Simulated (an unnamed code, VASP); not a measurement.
**Two plane-wave programs on Au**

INCAR

```
  PREC = Accurate
  ENCUT = 500
  EDIFF = 1E-6
  ISMEAR = 0
  SIGMA = 0.15
  LREAL = F
  LASPH = T
  NELM = 120
  ALGO = Normal
  ISIF = 2
  LWAVE = F
  LCHARG = T
  LELF = T
  LVHAR = T
  NBANDS = 18
  GGA_COMPAT = F
```

Contents of KPOINTS:

```
Automatic mesh
0
Gamma
  24 24 14
```

File POSCAR:

```
Au
1.0
    2.9717517780      0.0000000000      0.0000000000
   -1.4858758890      2.5736125335      0.0000000000
    0.0000000000      0.0000000000      4.6016757735
Au
2
Direct
    0.3333333333      0.6666666667      0.7500000000
    0.6666666667      0.3333333333      0.2500000000
```

Input for the unnamed code:

```yaml
crystal:
  lattice:
    - [2.971751778, 0.0, 0.0]
    - [-1.485875889, 2.5736125335, 0.0]
    - [0.0, 0.0, 4.6016757735]
  atoms:
    - { symbol: Au, position: [0.3333333333, 0.6666666667, 0.75] }
    - { symbol: Au, position: [0.6666666667, 0.3333333333, 0.25] }
basis:
  ecutrho_ratio: 9
kpoints:
  mp_grid: { grid: [24, 24, 14] }
hamiltonian:
  xc: lda
scf:
  occupations: { method: gaussian, width: 0.15 }
output:
  forces: true
  eigenvalues: true
  stress: true
```

Alike in both runs: task single point; functional LDA; k mesh 24 × 24 × 14; occupations gaussian, width 0.15 eV; no spin polarisation.

```csv
,VASP,unnamed code
version,VASP 6.6.1,unnamed code
potentials or method,"VASP PAW LDA potentials, release 64 (Au)","scalar-relativistic, plane waves, PAW"
plane-wave cutoff (eV),500,420
valence electrons in the cell,22,38
```

```csv
,VASP,unnamed code,unnamed code less VASP
gap on the k mesh at the Fermi level (eV),none,none,-
pressure (GPa),-8.5,-8.9,-0.41
"traceless stress, the component that is largest in VASP (GPa)",3.65,3.57,-0.077
```

LDA's correlation is that of Perdew and Zunger in VASP and of Perdew and Wang (1992) in the unnamed code. A gap of «none» marks a metal or a gap that the smearing closes. VASP's potentials hold 22 valence electrons a cell and the unnamed code's 38, so a difference there can come from the potentials and not from the codes.

Spin-orbit coupling is off throughout.

Time and hardware:

|  | unnamed code | VASP |
| --- | --- | --- |
| wall time | 15 s | not given |
| run on | 1 thread | 1 core |
| processor | Intel Xeon Platinum 8259CL (Skylake/Cascade Lake) | virtual AMD Turin |
| launch command | `dft run input.yaml --threads 1 --pin off --max-ram 2560MiB --backend cpu --events-out ev --progress --plain --runs-dir out` | `mpirun -np 1 vasp_std > vasp.out` |

Each run was timed once on a shared host, so it is rough. A time includes anything else that the run computed. The unnamed code was a development build. These times show the scale of the cost.
